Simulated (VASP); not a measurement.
Here is a VASP 6.6.1 calculation.

Contents of INCAR:

```
SYSTEM = Cd2TeO
  PREC = Accurate
  ENCUT = 600
  EDIFF = 1E-6
  ISMEAR = -1
  SIGMA = 0.02
  LREAL = .FALSE.
  LASPH = .TRUE.
  NELM = 120
  ALGO = Normal
  ISIF = 2
  LWAVE = .FALSE.
  LCHARG = .FALSE.
  GGA = PE
  NBANDS = 26
  ISYM = 0
  GGA_COMPAT = .FALSE.
```

File KPOINTS:

```
regular mesh
0
G
  4 4 4
  0 0 0
```

File POSCAR:

```
Cd2TeO
1.0
    3.9815462508      0.0000000000      0.0000000000
    0.0000000000      3.9815462508      0.0000000000
    0.0000000000      0.0000000000      5.3991006792
O Cd Te
1 2 1
Direct
    0.0000000000      0.0000000000      0.0000000000
    0.0000000000      0.0000000000      0.5000000000
    0.5000000000      0.5000000000      0.0000000000
    0.5000000000      0.5000000000      0.5000000000
```

Potentials or basis: VASP PAW PBE potentials, release 64 (O, Cd, Te).

Launch:

```console
$ cat potpaw_PBE.64/O/POTCAR potpaw_PBE.64/Cd/POTCAR potpaw_PBE.64/Te/POTCAR > POTCAR
$ mpirun -np 1 vasp_std > vasp.out
```

**Question.** Predict the pressure.

**Answer.** 2.6 GPa.

**Question.** Estimate the band gap on the k mesh.

**Answer.** Zero (bands 18 and 19 overlap by 1.50 eV).

Stress tensor (GPa, compression positive):
```
2.40 0.00 0.00
0.00 2.40 0.00
0.00 0.00 2.90
```

Caveat: the k points lie up to 0.39 Å⁻¹ apart, too coarse for converged energies and pressures of a metal; spin-orbit coupling is left out, which moves the levels of the heavy elements.

Time and hardware: the PBE single point behind this (4 atoms in its input) took 37 s (wall time) on one MPI rank of Intel Xeon 8481C. The host was shared, so the time is rough.
